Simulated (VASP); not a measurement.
# Se (Fm-3m) in VASP: further runs

Runs on Se. Level: PBE. Tasks: single point.

All numbers are computed with VASP 6.6.1; they aren't measurements. Logs are shortened: lines on timing, memory, paths and dates and some standing lists are left out, and cuts for length are marked.

## 1. The cell of the first run

Symmetry: Fm-3m, No. 225, cubic system. Conventional cell: a = 4.245 Å, b = 4.245 Å, c = 4.245 Å, α = 90.00°, β = 90.00°, γ = 90.00°. Within 4.0 Å of Se (site symmetry m-3m) lie 12 Se at 3.00 Å.

## 2. Single point, PBE (volume scaled by 0.9405)

INCAR reads:

```
SYSTEM = Se
PREC = Accurate
ENCUT = 520
EDIFF = 1E-6
ISMEAR = -1
SIGMA = 0.03
LREAL = .FALSE.
LASPH = .TRUE.
NELM = 60
ALGO = Normal
ISIF = 2
LWAVE = .FALSE.
LCHARG = .FALSE.
GGA = PE
NBANDS = 9
```

KPOINTS reads:

```
regular mesh
0
G
  16 16 16
  0 0 0
```

POSCAR reads:

```
Se
1.0
    0.0000000000      2.1224015255      2.1224015255
    2.1224015255      0.0000000000      2.1224015255
    2.1224015255      2.1224015255      0.0000000000
Se
1
Direct
    0.0000000000      0.0000000000      0.0000000000
```

Potentials or basis: VASP PAW PBE potentials, release 64 (Se).

The run is started by

```console
$ cat potpaw_PBE.64/Se/POTCAR > POTCAR
$ mpirun -np 1 vasp_std > vasp.out
```

OUTCAR:

```text
SYSTEM = Se
   PREC = Accurate
   ENCUT = 520
   EDIFF = 1E-6
   ISMEAR = -1
   LREAL = .FALSE.
   LASPH = .TRUE.
   NELM = 60
   ISIF = 2
   GGA = PE

 ion  position               nearest neighbor table
   1  0.000  0.000  0.000-

  LATTYP: Found a face centered cubic cell.
 ALAT       =     4.2448030510

  Lattice vectors:

 A1 = (   0.0000000000,   2.1224015255,   2.1224015255)
 A2 = (   2.1224015255,   0.0000000000,   2.1224015255)
 A3 = (   2.1224015255,   2.1224015255,   0.0000000000)

Analysis of symmetry for initial positions (statically):
=====================================================================
 Subroutine PRICEL returns:
 Original cell was already a primitive cell.

 Routine SETGRP: Setting up the symmetry group for a
 face centered cubic supercell.

 Subroutine GETGRP returns: Found 48 space group operations
 (whereof 48 operations were pure point group operations)
 out of a pool of 48 trial point group operations.

The static configuration has the point symmetry O_h .

Analysis of symmetry for dynamics (positions and initial velocities):
=====================================================================
 Subroutine PRICEL returns:
 Original cell was already a primitive cell.

 Routine SETGRP: Setting up the symmetry group for a
 face centered cubic supercell.

 Subroutine GETGRP returns: Found 48 space group operations
 (whereof 48 operations were pure point group operations)
 out of a pool of 48 trial point group operations.

The dynamic configuration has the point symmetry O_h .

 Subroutine INISYM returns: Found 48 space group operations
 (whereof 48 operations are pure point group operations),
 and found     1 'primitive' translations

----------------------------------------------------------------------------------------

                                     Primitive cell

  volume of cell :      19.1211

  direct lattice vectors                    reciprocal lattice vectors
     0.000000000  2.122401525  2.122401525    -0.235582190  0.235582190  0.235582190
     2.122401525  0.000000000  2.122401525     0.235582190 -0.235582190  0.235582190
     2.122401525  2.122401525  0.000000000     0.235582190  0.235582190 -0.235582190

  length of vectors
     3.001529022  3.001529022  3.001529022     0.408040323  0.408040323  0.408040323

  position of ions in fractional coordinates (direct lattice)
     0.000000000  0.000000000  0.000000000

  ion indices of the primitive-cell ions
   primitive index   ion index
                 1           1

----------------------------------------------------------------------------------------

 KPOINTS: regular mesh

Automatic generation of k-mesh.
 Grid dimensions read from file:
 generate k-points for:   16   16   16

 Generating k-lattice:

  Cartesian coordinates                     Fractional coordinates (reciprocal lattice)
    -0.014723887  0.014723887  0.014723887     0.062500000  0.000000000  0.000000000
     0.014723887 -0.014723887  0.014723887     0.000000000  0.062500000  0.000000000
     0.014723887  0.014723887 -0.014723887     0.000000000  0.000000000  0.062500000

  Length of vectors
     0.025502520  0.025502520  0.025502520

  Shift w.r.t. Gamma in fractional coordinates (k-lattice)
     0.000000000  0.000000000  0.000000000

 Subroutine IBZKPT returns following result:
 ===========================================

 Found    145 irreducible k-points:

 Following reciprocal coordinates:
            Coordinates               Weight
  0.000000  0.000000  0.000000      1.000000
  0.062500  0.000000  0.000000      8.000000
  0.125000  0.000000  0.000000      8.000000
  0.187500  0.000000  0.000000      8.000000
  0.250000  0.000000  0.000000      8.000000
  0.312500  0.000000  0.000000      8.000000
[... 16 lines left out ...]
 -0.125000  0.062500  0.000000     24.000000
 -0.062500  0.062500  0.000000     12.000000
 [... further k-points ...]
   k-points           NKPTS =    145   k-points in BZ     NKDIM =    145   number of bands    NBANDS=      9
   number of dos      NEDOS =    301   number of ions     NIONS =      1
   total plane-waves  NPLWV =  13824
   dimension x,y,z NGX =    24 NGY =   24 NGZ =   24
   dimension x,y,z NGXF=    48 NGYF=   48 NGZF=   48
   ions per type =               1
   NGX,Y,Z   is equivalent  to a cutoff of  13.29, 13.29, 13.29 a.u.
   NGXF,Y,Z  is equivalent  to a cutoff of  26.59, 26.59, 26.59 a.u.
 SYSTEM =  Se
   PREC   = accura    normal or accurate (medium, high low for compatibility)
   ISTART =      0    job   : 0-new  1-cont  2-samecut
   ICHARG =      2    charge: 1-file 2-atom 10-const
   ISPIN  =      1    spin polarized calculation?
   LNONCOLLINEAR =      F non collinear calculations
   LSORBIT =      F    spin-orbit coupling
   LASPH  =      T    aspherical Exc in radial PAW
   ENCUT  =  520.0 eV  38.22 Ry    6.18 a.u.   5.58  5.58  5.58*2*pi/ulx,y,z
   NELM   =     60;   NELMIN=  2; NELMDL= -5     # of ELM steps
   EDIFF  = 0.1E-05   stopping-criterion for ELM
   LREAL  =      F    real-space projection
   EDIFFG = 0.1E-04   stopping-criterion for IOM
   NSW    =      0    number of steps for IOM
   IBRION =     -1    ionic relax: 0-MD 1-quasi-New 2-CG
   NFREE  =      0    steps in history (QN), initial steepest desc. (CG)
   ISIF   =      2    stress and relaxation
   ISYM   =      2    0-nonsym 1-usesym 2-fastsym
   POTIM  = 0.5000    time-step for ionic-motion
   TEBEG  =    0.0;   TEEND  =   0.0 temperature during run
   PSTRESS=    0.0 pullay stress
   NELECT =       6.0000    total number of electrons
   NUPDOWN=      -1.0000    fix difference up-down
   EMIN   =  10.00;   EMAX   =-10.00  energy-range for DOS
   EFERMI =   0.00;   METHOD = LEGACY
   ISMEAR =    -1;   SIGMA  =   0.03  broadening in eV -4-tet -1-fermi 0-gaus
   EFERMI_NEDOS =   21; number of points for ismear=-14 and -15
   IALGO  =     38    algorithm
   IMIX   =      4    mixing-type and parameters
     AMIX     =   0.40;   BMIX     =  1.00
     AMIX_MAG =   1.60;   BMIX_MAG =  1.00
  volume/ion in A,a.u.               =      19.12       129.04
  Fermi-wavevector in a.u.,A,eV,Ry     =   1.112468  2.102261 16.838380  1.237586
  Thomas-Fermi vector in A             =   2.249043
   LORBIT       =      0    0 simple, 1 ext, 2 COOP (PROOUT), +10 PAW based schemes
   GGA     = PE    functional components
   LHFCALC =     F    Hartree Fock is set to
   AEXX    =    0.0000 exact exchange contribution
   IVDW    =     0    specifies the selected vdW correction
   LEPSILON=     F    determine dielectric tensor
   LRPA    =     F    only Hartree local field effects (RPA)
 non-spin polarized calculation
  energy-cutoff  :      520.00
  volume of cell :       19.12
 maximum number of plane-waves:       533
   NGX = 11   NGY = 11   NGZ = 11

 number of electron       5.9999999 magnetization

 Free energy of the ion-electron system (eV)
  ---------------------------------------------------
  ext. energy  EPLUGINS =         0.00000000
  ---------------------------------------------------
  free energy    TOTEN  =        -2.76425445 eV

  energy without entropy =       -2.76252684  energy(sigma->0) =       -2.76339065

 E-fermi :   6.1912     XC(G=0): -10.8927

 val. band max:        6.1868814448   @ k =  -0.4375   0.3125   0.0000
 cond. band min:       6.1953088412   @ k =  -0.3125   0.1250   0.0000
 fundamental gap:      0.0084273964
 Fermi energy:         6.1911511338

 k-point     1 :       0.0000    0.0000    0.0000
  band No.  band energies     occupation
      1     -10.4253      2.00000
      2       9.5363      0.00000
      3       9.5363      0.00000
      4       9.5363      0.00000
      5      18.0858      0.00000
      6      18.3235      0.00000
      7      18.3235      0.00000
      8      18.3235      0.00000
      9      21.7804      0.00000

 k-point     2 :       0.0625    0.0000    0.0000
  band No.  band energies     occupation
      1     -10.3418      2.00000
      2       8.9261      0.00000
      3       9.4630      0.00000
      4       9.4630      0.00000
      5      17.8296      0.00000
      6      18.4868      0.00000
      7      18.4868      0.00000
      8      18.6125      0.00000
      9      22.6096      0.00000

 k-point     3 :       0.1250    0.0000    0.0000
  band No.  band energies     occupation
      1     -10.0933      2.00000
      2       7.4569      0.00000
      3       9.2675      0.00000
      4       9.2675      0.00000
      5      17.0420      0.00000
      6      18.8764      0.00000
      7      18.8764      0.00000
      8      19.7654      0.00000
      9      22.7131      0.00000

 k-point     4 :       0.1875    0.0000    0.0000
  band No.  band energies     occupation
      1      -9.6865      2.00000
      2       5.6471      2.00000
      3       9.0055      0.00000
      4       9.0055      0.00000
      5      16.3338      0.00000
      6      19.1179      0.00000
      7      19.1179      0.00000
      8      21.1232      0.00000
      9      22.3271      0.00000
[... 205 lines left out ...]
 k-point    22 :      -0.1875    0.0625    0.0000
  band No.  band energies     occupation
      1      -9.4460      2.00000
      2       5.0289      2.00000
      3       8.1151      0.00000
      4       9.1877      0.00000
      5      16.4855      0.00000
      6      18.9750      0.00000
      7      19.0254      0.00000
      8      20.7716      0.00000
      9      21.3320      0.00000

 k-point    23 :      -0.1250    0.0625    0.0000
  band No.  band energies     occupation
      1      -9.9018      2.00000
      2       6.8079      0.00000
      3       8.4871      0.00000
      4       9.4121      0.00000
      5      17.0330      0.00000
      6      18.8282      0.00000
      7      18.8846      0.00000
      8      20.3148      0.00000
      9      21.4949      0.00000

 k-point    24 :      -0.0625    0.0625    0.0000
  band No.  band energies     occupation
      1     -10.2033      2.00000
      2       8.2495      0.00000
      3       8.9621      0.00000
      4       9.5167      0.00000
      5      17.5645      0.00000
      6      18.3780      0.00000
      7      18.5603      0.00000
      8      19.5967      0.00000
      9      22.4633      0.00000

 [... further k-points ...]
[... 5 lines left out ...]
  --------------------------------------------------------------------------------------
  -------------------------------------------------------------------------------------
  Total        0.5911532      0.5911532      0.5911532      0.0000000     -0.0000000      0.0000000
  in kB       49.5333804     49.5333804     49.5333804      0.0000000     -0.0000000      0.0000000
  external PRESSURE =      49.5333804 kB  Pullay stress =       0.0000000 kB

 VOLUME and BASIS-vectors are now :
 -----------------------------------------------------------------------------
  energy-cutoff  :      520.00
  volume of cell :       19.12
      direct lattice vectors                 reciprocal lattice vectors
     0.000000000  2.122401525  2.122401525    -0.235582190  0.235582190  0.235582190
     2.122401525  0.000000000  2.122401525     0.235582190 -0.235582190  0.235582190
     2.122401525  2.122401525  0.000000000     0.235582190  0.235582190 -0.235582190

 POSITION                                       TOTAL-FORCE (eV/Angst)
 -----------------------------------------------------------------------------------
      0.00000      0.00000      0.00000        -0.000000      0.000000      0.000000
 -----------------------------------------------------------------------------------
    total drift:                                0.000000     -0.000000     -0.000000

  FREE ENERGIE OF THE ION-ELECTRON SYSTEM (eV)
  ---------------------------------------------------
  free  energy   TOTEN  =        -2.7642544531 eV

  energy  without entropy=       -2.7625268387  energy(sigma->0) =       -2.76339065
```

Run time: 5.5 s. Hardware: 1 thread of Intel Xeon 6975P-C (Granite Rapids), shared host; peak memory 0.15 GiB.

What came out:

```yaml
Free_energy: -2.7643 eV
Pressure: 5.0 GPa
Band_gap_on_the_k_mesh: zero (band 3 reaches 9.54 eV, above the bottom of band 4 at 3.70 eV)
```

(Part 1 of 2 ends here.)
